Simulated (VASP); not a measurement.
# YBeCl5 (P1) in VASP: single point with PBEsol

Aim: the single point of YBeCl5 with PBEsol.

Everything below comes from runs of VASP 6.6.1. Logs are shortened: lines on timing, memory, paths and dates and some standing lists are left out, and cuts for length are marked.

## Step 1: The cell of the first run

The typed cell holds 7 atoms: a = 5.108 Å, b = 7.133 Å, c = 6.775 Å, α = 121.82°, β = 79.73°, γ = 109.39°.

## Step 2: Single point, PBEsol

File INCAR:

```
PREC     = Accurate       # precision mode
ENCUT    = 520            # plane-wave cutoff, eV
EDIFF    = 1E-6           # SCF threshold, eV
ISMEAR   = -1             # smearing method
SIGMA    = 0.05           # smearing width, eV
LREAL    = False          # projectors in reciprocal space
LASPH    = True           # aspherical terms in the spheres
NELM     = 80             # most SCF steps
ALGO     = Normal         # electronic algorithm
ISIF     = 2              # what is computed and relaxed
LWAVE    = False          # write WAVECAR
LCHARG   = False          # write CHGCAR
GGA      = PS             # functional
NBANDS   = 33             # bands
```

File KPOINTS:

```
Automatic mesh
0
Gamma
  4 4 4
```

File POSCAR:

```
YBeCl5
1.0
    5.0064142007     -0.9654161460      0.3089585914
   -0.9906604073      6.8803976138     -1.5987714514
    0.4218824451     -2.1527823843      6.4105103357
Y Be Cl
1 1 5
Direct
    0.1548774554      0.0193953669      0.5330642021
    0.1535896983      0.3099376943      0.1147138190
   -0.1246721673      0.0174017522     -0.1000179182
    0.6555497382     -0.0433152851      0.4086020372
    0.4291994507      0.3909307754      0.8989934369
    0.3304106455      0.2514933981      0.3142715824
   -0.0193446843      0.5693674702      0.3271661020
```

Potentials or basis: VASP PAW PBE potentials, release 64 (Y_sv, Be, Cl).

Started as:

```
> cat potpaw_PBE.64/Y_sv/POTCAR potpaw_PBE.64/Be/POTCAR potpaw_PBE.64/Cl/POTCAR > POTCAR
> mpirun -np 1 vasp_std > vasp.out
```

OUTCAR:

```text
PREC = Accurate
   ENCUT = 520
   EDIFF = 1E-6
   ISMEAR = -1
   LREAL = False
   LASPH = True
   NELM = 80
   ISIF = 2
   GGA = PS

 ion  position               nearest neighbor table
   1  0.155  0.019  0.533-   7 2.62   6 2.62   3 2.64   5 2.64   4 2.65   4 2.65   2 3.35
   2  0.154  0.310  0.115-   3 2.01   5 2.02   6 2.02   7 2.02   1 3.35
   3  0.875  0.017  0.900-   2 2.01   1 2.64
   4  0.656  0.957  0.409-   1 2.65   1 2.65
   5  0.429  0.391  0.899-   2 2.02   1 2.64
   6  0.330  0.251  0.314-   2 2.02   1 2.62
   7  0.981  0.569  0.327-   2 2.02   1 2.62

  LATTYP: Found a triclinic cell.
 ALAT       =     7.7503741824
 B/A-ratio  =     1.4857066773
 C/A-ratio  =     0.6590649901
 COS(alpha) =     0.0041825180
 COS(beta)  =     0.5094012194
 COS(gamma) =     0.7451593584

  Lattice vectors:

 A1 = (   4.4376362385,   3.7621990835,   5.1206974757)
 A2 = (  -0.1468955171,   2.5748328452,  11.2222492200)
 A3 = (   5.0064142007,  -0.9654161460,   0.3089585914)

Analysis of symmetry for initial positions (statically):
=====================================================================
 Subroutine PRICEL returns:
 Original cell was already a primitive cell.

 Routine SETGRP: Setting up the symmetry group for a
 triclinic supercell.

 Subroutine GETGRP returns: Found  1 space group operations
 (whereof  1 operations were pure point group operations)
 out of a pool of  2 trial point group operations.

The static configuration has the point symmetry C_1 .

Analysis of symmetry for dynamics (positions and initial velocities):
=====================================================================
 Subroutine PRICEL returns:
 Original cell was already a primitive cell.

 Routine SETGRP: Setting up the symmetry group for a
 triclinic supercell.

 Subroutine GETGRP returns: Found  1 space group operations
 (whereof  1 operations were pure point group operations)
 out of a pool of  2 trial point group operations.

The dynamic configuration has the point symmetry C_1 .

 Subroutine INISYM returns: Found  1 space group operations
 (whereof  1 operations are pure point group operations),
 and found     1 'primitive' translations

----------------------------------------------------------------------------------------

                                     Primitive cell

  volume of cell :     197.8683

  direct lattice vectors                    reciprocal lattice vectors
     5.006414201 -0.965416146  0.308958591     0.205515708  0.028686474 -0.003891692
    -0.990660407  6.880397614 -1.598771451     0.027915984  0.161538349  0.052410749
     0.421882445 -2.152782384  6.410510336    -0.002942756  0.038904854  0.169252544

  length of vectors
     5.108000283  7.132836008  6.775477810     0.207544610  0.172107022  0.173691310

  position of ions in fractional coordinates (direct lattice)
     0.154877455  0.019395367  0.533064202
     0.153589698  0.309937694  0.114713819
     0.875327833  0.017401752  0.899982082
     0.655549738  0.956684715  0.408602037
     0.429199451  0.390930775  0.898993437
     0.330410646  0.251493398  0.314271582
     0.980655316  0.569367470  0.327166102

  ion indices of the primitive-cell ions
   primitive index   ion index
                 1           1
                 2           2
                 3           3
                 4           4
                 5           5
                 6           6
                 7           7

----------------------------------------------------------------------------------------

 KPOINTS: Automatic mesh

Automatic generation of k-mesh.
 Grid dimensions read from file:
 generate k-points for:    4    4    4

 Generating k-lattice:

  Cartesian coordinates                     Fractional coordinates (reciprocal lattice)
     0.051378927  0.007171619 -0.000972923     0.250000000  0.000000000 -0.000000000
     0.006978996  0.040384587  0.013102687     0.000000000  0.250000000  0.000000000
    -0.000735689  0.009726213  0.042313136     0.000000000 -0.000000000  0.250000000

  Length of vectors
     0.051886153  0.043026755  0.043422827

  Shift w.r.t. Gamma in fractional coordinates (k-lattice)
     0.000000000  0.000000000  0.000000000

 Subroutine IBZKPT returns following result:
 ===========================================

 Found     36 irreducible k-points:

 Following reciprocal coordinates:
            Coordinates               Weight
  0.000000  0.000000  0.000000      1.000000
  0.250000 -0.000000  0.000000      2.000000
  0.500000 -0.000000  0.000000      1.000000
  0.000000  0.250000  0.000000      2.000000
  0.250000  0.250000  0.000000      2.000000
  0.500000  0.250000  0.000000      2.000000
[... 16 lines left out ...]
 -0.000000 -0.250000  0.250000      2.000000
  0.250000 -0.250000  0.250000      2.000000
 [... further k-points ...]
   k-points           NKPTS =     36   k-points in BZ     NKDIM =     36   number of bands    NBANDS=     33
   number of dos      NEDOS =    301   number of ions     NIONS =      7
   total plane-waves  NPLWV = 108000
   dimension x,y,z NGX =    40 NGY =   54 NGZ =   50
   dimension x,y,z NGXF=    80 NGYF=  108 NGZF=  100
   ions per type =               1   1   5
   NGX,Y,Z   is equivalent  to a cutoff of  13.02, 12.59, 12.27 a.u.
   NGXF,Y,Z  is equivalent  to a cutoff of  26.04, 25.17, 24.54 a.u.
 SYSTEM =  unknown system
   PREC   = accura    normal or accurate (medium, high low for compatibility)
   ISTART =      0    job   : 0-new  1-cont  2-samecut
   ICHARG =      2    charge: 1-file 2-atom 10-const
   ISPIN  =      1    spin polarized calculation?
   LNONCOLLINEAR =      F non collinear calculations
   LSORBIT =      F    spin-orbit coupling
   LASPH  =      T    aspherical Exc in radial PAW
   ENCUT  =  520.0 eV  38.22 Ry    6.18 a.u.   9.50 13.26 12.60*2*pi/ulx,y,z
   NELM   =     80;   NELMIN=  2; NELMDL= -5     # of ELM steps
   EDIFF  = 0.1E-05   stopping-criterion for ELM
   LREAL  =      F    real-space projection
   EDIFFG = 0.1E-04   stopping-criterion for IOM
   NSW    =      0    number of steps for IOM
   IBRION =     -1    ionic relax: 0-MD 1-quasi-New 2-CG
   NFREE  =      0    steps in history (QN), initial steepest desc. (CG)
   ISIF   =      2    stress and relaxation
   ISYM   =      2    0-nonsym 1-usesym 2-fastsym
   POTIM  = 0.5000    time-step for ionic-motion
   TEBEG  =    0.0;   TEEND  =   0.0 temperature during run
   PSTRESS=    0.0 pullay stress
   NELECT =      48.0000    total number of electrons
   NUPDOWN=      -1.0000    fix difference up-down
   EMIN   =  10.00;   EMAX   =-10.00  energy-range for DOS
   EFERMI =   0.00;   METHOD = LEGACY
   ISMEAR =    -1;   SIGMA  =   0.05  broadening in eV -4-tet -1-fermi 0-gaus
   EFERMI_NEDOS =   21; number of points for ismear=-14 and -15
   IALGO  =     38    algorithm
   IMIX   =      4    mixing-type and parameters
     AMIX     =   0.40;   BMIX     =  1.00
     AMIX_MAG =   1.60;   BMIX_MAG =  1.00
  volume/ion in A,a.u.               =      28.27       190.75
  Fermi-wavevector in a.u.,A,eV,Ry     =   1.021010  1.929428 14.183536  1.042460
  Thomas-Fermi vector in A             =   2.154611
   LORBIT       =      0    0 simple, 1 ext, 2 COOP (PROOUT), +10 PAW based schemes
   GGA     = PS    functional components
   LHFCALC =     F    Hartree Fock is set to
   AEXX    =    0.0000 exact exchange contribution
   IVDW    =     0    specifies the selected vdW correction
   LEPSILON=     F    determine dielectric tensor
   LRPA    =     F    only Hartree local field effects (RPA)
 non-spin polarized calculation
  energy-cutoff  :      520.00
  volume of cell :      197.87
 maximum number of plane-waves:      5347
 NGX is ok and might be reduce to    40

 number of electron      47.9999997 magnetization

 Free energy of the ion-electron system (eV)
  ---------------------------------------------------
  ext. energy  EPLUGINS =         0.00000000
  ---------------------------------------------------
  free energy    TOTEN  =       -33.77836839 eV

  energy without entropy =      -33.77836839  energy(sigma->0) =      -33.77836839

 E-fermi :   0.1222     XC(G=0):  -7.6752

 val. band max:       -1.1111569240   @ k =   0.5000   0.0000   0.5000
 cond. band min:       3.0972715250   @ k =   0.0000   0.0000   0.0000
 fundamental gap:      4.2084284490
 Fermi energy:         0.1222482453

 k-point     1 :       0.0000    0.0000    0.0000
  band No.  band energies     occupation
      1     -42.0257      2.00000
      2     -22.1103      2.00000
      3     -22.1090      2.00000
      4     -22.0525      2.00000
      5     -14.9434      2.00000
      6     -14.1583      2.00000
[... 25 lines left out ...]
     32       6.9465      0.00000
     33       7.2744      0.00000

 k-point     2 :       0.2500   -0.0000    0.0000
  band No.  band energies     occupation
      1     -42.0255      2.00000
      2     -22.1097      2.00000
      3     -22.1085      2.00000
      4     -22.0787      2.00000
      5     -14.8536      2.00000
      6     -14.1743      2.00000
[... 25 lines left out ...]
     32       7.3775      0.00000
     33       7.4992      0.00000

 k-point     3 :       0.5000   -0.0000    0.0000
  band No.  band energies     occupation
      1     -42.0253      2.00000
      2     -22.1098      2.00000
      3     -22.1064      2.00000
      4     -22.1054      2.00000
      5     -14.7460      2.00000
      6     -14.1799      2.00000
[... 25 lines left out ...]
     32       7.6529      0.00000
     33       8.0080      0.00000

 k-point     4 :       0.0000    0.2500    0.0000
  band No.  band energies     occupation
      1     -42.0257      2.00000
      2     -22.1105      2.00000
      3     -22.1095      2.00000
      4     -22.0525      2.00000
      5     -14.8737      2.00000
      6     -14.2302      2.00000
[... 25 lines left out ...]
     32       7.1424      0.00000
     33       7.5126      0.00000

 k-point     5 :       0.2500    0.2500    0.0000
  band No.  band energies     occupation
      1     -42.0255      2.00000
      2     -22.1098      2.00000
      3     -22.1091      2.00000
      4     -22.0787      2.00000
      5     -14.7723      2.00000
      6     -14.2248      2.00000
[... 604 lines left out ...]
 k-point    22 :      -0.2500    0.5000    0.2500
  band No.  band energies     occupation
      1     -42.0255      2.00000
      2     -22.1102      2.00000
      3     -22.1093      2.00000
      4     -22.0786      2.00000
      5     -14.6948      2.00000
      6     -14.3194      2.00000
[... 25 lines left out ...]
     32       7.1970      0.00000
     33       7.5260      0.00000

 k-point    23 :      -0.0000   -0.2500    0.2500
  band No.  band energies     occupation
      1     -42.0257      2.00000
      2     -22.1108      2.00000
      3     -22.1092      2.00000
      4     -22.0525      2.00000
      5     -14.8729      2.00000
      6     -14.2312      2.00000
[... 25 lines left out ...]
     32       7.1109      0.00000
     33       7.5471      0.00000

 k-point    24 :       0.2500   -0.2500    0.2500
  band No.  band energies     occupation
      1     -42.0255      2.00000
      2     -22.1100      2.00000
      3     -22.1085      2.00000
      4     -22.0786      2.00000
      5     -14.8216      2.00000
      6     -14.1909      2.00000
[... 25 lines left out ...]
     32       7.3069      0.00000
     33       7.6473      0.00000

 [... further k-points ...]

------------------------ aborting loop because EDIFF is reached ----------------------------------------

  FORCE on cell =-STRESS in cart. coord.  units (eV):
  Direction    XX          YY          ZZ          XY          YZ          ZX
  --------------------------------------------------------------------------------------
  -------------------------------------------------------------------------------------
  Total       -0.0123144     -0.0234967     -0.0580126     -0.0068963     -0.0018724      0.0241945
  in kB       -0.0997123     -0.1902570     -0.4697387     -0.0558406     -0.0151611      0.1959073
  external PRESSURE =      -0.2532360 kB  Pullay stress =       0.0000000 kB

 VOLUME and BASIS-vectors are now :
 -----------------------------------------------------------------------------
  energy-cutoff  :      520.00
  volume of cell :      197.87
      direct lattice vectors                 reciprocal lattice vectors
     5.006414201 -0.965416146  0.308958591     0.205515708  0.028686474 -0.003891692
    -0.990660407  6.880397614 -1.598771451     0.027915984  0.161538349  0.052410749
     0.421882445 -2.152782384  6.410510336    -0.002942756  0.038904854  0.169252544

 POSITION                                       TOTAL-FORCE (eV/Angst)
 -----------------------------------------------------------------------------------
      0.98106     -1.16364      3.43406         0.003547      0.004527      0.003830
      0.51029      1.73726      0.28731        -0.000522      0.006151     -0.000612
      4.74470     -2.66279      6.01196        -0.006790     -0.008752     -0.005082
      2.50659      5.06986      1.29237        -0.008488      0.004450     -0.003089
      2.14074      0.34007      5.27060         0.005466      0.003830     -0.005882
      1.53761      0.73483      1.71464         0.004391     -0.010265      0.014475
      4.48354      2.26642      1.49000         0.002396      0.000057     -0.003640
 -----------------------------------------------------------------------------------
    total drift:                               -0.000319      0.000207     -0.000090

  FREE ENERGIE OF THE ION-ELECTRON SYSTEM (eV)
  ---------------------------------------------------
  free  energy   TOTEN  =       -33.7783683930 eV

  energy  without entropy=      -33.7783683930  energy(sigma->0) =      -33.77836839
```

It took 3.2 min on 1 thread of Intel Xeon 6975P-C (Granite Rapids), shared host; peak memory 0.45 GiB.

What came out:

```
Free energy            : -33.7784 eV
Pressure               : 0.0 GPa
Largest force          : 0.018 eV/Å
Band gap on the k mesh : 4.21 eV (least direct gap 4.32 eV)
```

Forces on the atoms (eV/Å):
```
Y    0.004  0.005  0.004
Be  -0.001  0.006 -0.001
Cl  -0.007 -0.009 -0.005
Cl  -0.008  0.004 -0.003
Cl   0.005  0.004 -0.006
Cl   0.004 -0.010  0.014
Cl   0.002  0.000 -0.004
```

Levels at points of the mesh, in eV from the valence-band top:
| k point | band 22 | band 23 | band 24 | band 25 | band 26 | band 27 |
| --- | --- | --- | --- | --- | --- | --- |
| (0.00, 0.00, 0.00) | -0.34 | -0.28 | -0.11 | 4.21 | 5.07 | 5.30 |
| (0.50, 0.00, 0.00) | -0.33 | -0.13 | -0.05 | 4.77 | 5.06 | 5.24 |
| (0.00, 0.50, 0.00) | -0.53 | -0.35 | -0.25 | 4.56 | 5.19 | 5.25 |
| (0.50, 0.50, 0.00) | -0.35 | -0.30 | -0.02 | 4.82 | 5.15 | 5.40 |
| (0.00, 0.00, 0.50) | -0.47 | -0.24 | -0.11 | 4.43 | 5.11 | 5.39 |
| (0.50, 0.00, 0.50) | -0.47 | -0.47 | 0.00 | 5.01 | 5.08 | 5.50 |
| (0.00, 0.50, 0.50) | -0.55 | -0.37 | -0.25 | 4.55 | 5.18 | 5.25 |
| (0.50, 0.50, 0.50) | -0.36 | -0.27 | -0.03 | 4.80 | 5.15 | 5.40 |

Caveat: the PAW data sets were made with another functional, which shifts forces and pressure a little. A k mesh can miss the band edges.
